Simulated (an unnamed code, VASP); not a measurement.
**One calculation of ZrS2, two programs**

INCAR

```
SYSTEM = ZrS2
PREC = Accurate ; ENCUT = 400
EDIFF = 1E-6 ; ISMEAR = 0
SIGMA = 0.02 ; LREAL = .FALSE.
LASPH = .TRUE. ; NELM = 120
ALGO = Normal ; ISIF = 2
LWAVE = .FALSE. ; LCHARG = .FALSE.
LDIPOL = .TRUE. ; IDIPOL = 3
DIPOL = 0.5 0.5 0.500 ; GGA = PE
IVDW = 12 ; NBANDS = 19
GGA_COMPAT = .FALSE. ; NELMDL = -8
```

Contents of KPOINTS:

```
regular mesh
0
G
  9 9 1
  0 0 0
```

POSCAR

```
ZrS2
1.0
    3.7100000000      0.0000000000      0.0000000000
   -1.8550000000      3.2129542480      0.0000000000
    0.0000000000      0.0000000000     32.0000000000
Zr S
1 2
Direct
    0.0000000000      0.0000000000      0.5000000000
    0.3333333333      0.6666666667      0.5475625000
    0.6666666667      0.3333333333      0.4524375000
```

Input for the unnamed code:

```yaml
crystal:
  lattice:
    - [3.71, 0.0, 0.0]
    - [-1.855, 3.212954248, 0.0]
    - [0.0, 0.0, 32.0]
  atoms:
    - { symbol: Zr, position: [0.0, 0.0, 0.5] }
    - { symbol: S, position: [0.3333333333, 0.6666666667, 0.5475625] }
    - { symbol: S, position: [0.6666666667, 0.3333333333, 0.4524375] }
  periodic: [true, true, false]
basis:
  ecutwfc: 420
kpoints:
  mp_grid: { grid: [9, 9, 1] }
hamiltonian:
  xc: pbe
  pseudopotentials: { kind: paw, paw: { folder: soft_1 } }
  dispersion: d3bj
scf:
  occupations: { method: gaussian, width: 0.02 }
output:
  forces: true
  stress: true
  eigenvalues: true
```

Alike in both runs: task single point; functional PBE; dispersion D3(BJ); k mesh 9 × 9 × 1; occupations gaussian, width 0.02 eV; no spin polarisation.

|  | VASP | unnamed code |
| --- | --- | --- |
| version | VASP 6.6.1 | unnamed code |
| potentials or method | VASP PAW PBE potentials, release 64 (Zr_sv, S), cutoff 400 eV | scalar-relativistic, plane waves, PAW |
| valence electrons in the cell | 24 | 24 |

```tsv
	VASP	unnamed code	unnamed code less VASP
gap on the k mesh at the Fermi level (eV)	1.04	1.04	+0.002
least direct gap on the mesh (eV)	1.65	1.65	-0.004
rms of the force components (eV/Å)	0.444	0.447	+0.0031
```

Atom by atom the forces differ by 0.003 eV/Å (rms over components).

How long it took:

|  | unnamed code | VASP |
| --- | --- | --- |
| wall time | 7 s | not given |
| run on | 1 thread | 1 core |
| processor | Intel Xeon Platinum 8259CL (Skylake/Cascade Lake) | Intel Xeon Platinum 8488C (Sapphire Rapids) |
| launch command | `dft run input.yaml --threads 1 --pin off --max-ram 3072MiB --backend cpu --events-out ev --progress --plain --runs-dir out` | `mpirun -np 1 vasp_std > vasp.out` |

Each time is that of a single run on a host shared with other jobs, which can slow it. A run may also have computed things that aren't shown. The unnamed code was a development build.
